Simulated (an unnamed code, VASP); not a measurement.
**One calculation of Si5Mo2, two programs**

INCAR

```
  PREC = Accurate
  ENCUT = 500
  EDIFF = 1E-7
  ISMEAR = 0
  SIGMA = 0.1
  LREAL = False
  LASPH = True
  NELM = 120
  ALGO = Normal
  ISIF = 3
  LWAVE = False
  LCHARG = False
  GGA = PE
  IBRION = 2
  NSW = 100
  EDIFFG = -0.01
  GGA_COMPAT = False
  NELMIN = 4
```

KPOINTS

```
regular mesh
0
Gamma
  8 8 8
```

Contents of POSCAR:

```
Si5Mo2
1.0
   -3.1202417114      3.1202417114      2.7047068693
    3.1202417114     -3.1202417114      2.7047068693
    3.1202417114      3.1202417114     -2.7047068693
Si Mo
5 2
Direct
    0.6993507859      0.3006492141      0.0000000000
    0.3006492141      0.6993507859      0.0000000000
    0.6993507859      0.6993507859      0.3987015717
    0.3006492141      0.3006492141      0.6012984283
    0.0000000000      0.0000000000      0.0000000000
    0.2500000000      0.7500000000      0.5000000000
    0.7500000000      0.2500000000      0.5000000000
```

Input for the unnamed code:

```yaml
crystal:
  lattice:
    - [-3.1202417114, 3.1202417114, 2.7047068693]
    - [3.1202417114, -3.1202417114, 2.7047068693]
    - [3.1202417114, 3.1202417114, -2.7047068693]
  atoms:
    - { symbol: Si, position: [0.6993507859, 0.3006492141, 0.0] }
    - { symbol: Si, position: [0.3006492141, 0.6993507859, 0.0] }
    - { symbol: Si, position: [0.6993507859, 0.6993507859, 0.3987015717] }
    - { symbol: Si, position: [0.3006492141, 0.3006492141, 0.6012984283] }
    - { symbol: Si, position: [0.0, 0.0, 0.0] }
    - { symbol: Mo, position: [0.25, 0.75, 0.5] }
    - { symbol: Mo, position: [0.75, 0.25, 0.5] }
basis:
  ecutwfc: 420
kpoints:
  mp_grid: { grid: [8, 8, 8] }
hamiltonian:
  xc: pbe
scf:
  occupations: { method: gaussian, width: 0.1 }
output:
  forces: true
  stress: true
  eigenvalues: true
relax:
  adjacent_minimum: "off"
  f_tol: 0.01
  max_steps: 80
  cell: { stress_tol: 0.05 }
```

Change from the starting cell: species swapped into the Ga2Te5 type (I4/m, No. 87).

Alike in both runs: task relaxation of cell and atoms; functional PBE; k mesh 8 × 8 × 8; occupations gaussian, width 0.1 eV; no spin polarisation.

```csv
,VASP,unnamed code
version,VASP 6.6.1,unnamed code
potentials or method,"VASP PAW PBE potentials, release 64 (Si, Mo_sv), cutoff 500 eV","scalar-relativistic, plane waves, PAW"
valence electrons in the cell,48,48
```

|  | VASP | unnamed code | unnamed code less VASP |
| --- | --- | --- | --- |
| gap on the k mesh at the Fermi level, each at its own relaxed structure (eV) | none | none | - |
| relaxed volume (Å³/atom) | 15.05 | 15.04 | -0.007 |
| relaxed length of the cell vector where the two differ most in proportion (Å) | 5.181 | 5.180 | -0.0007 |

A gap of «none» marks a metal or a gap that the smearing closes.

Time and hardware:

- unnamed code: 66 s of wall time on 1 thread of an Arm Neoverse V2, started by `dft run input.yaml --threads 1 --pin off --max-ram 2560MiB --backend cpu --events-out ev --progress --plain --runs-dir out`.

Each run was timed once on a host shared with other jobs, which can slow it. The unnamed code's time covers its whole relaxation, of 6 steps. The unnamed code was a development build.
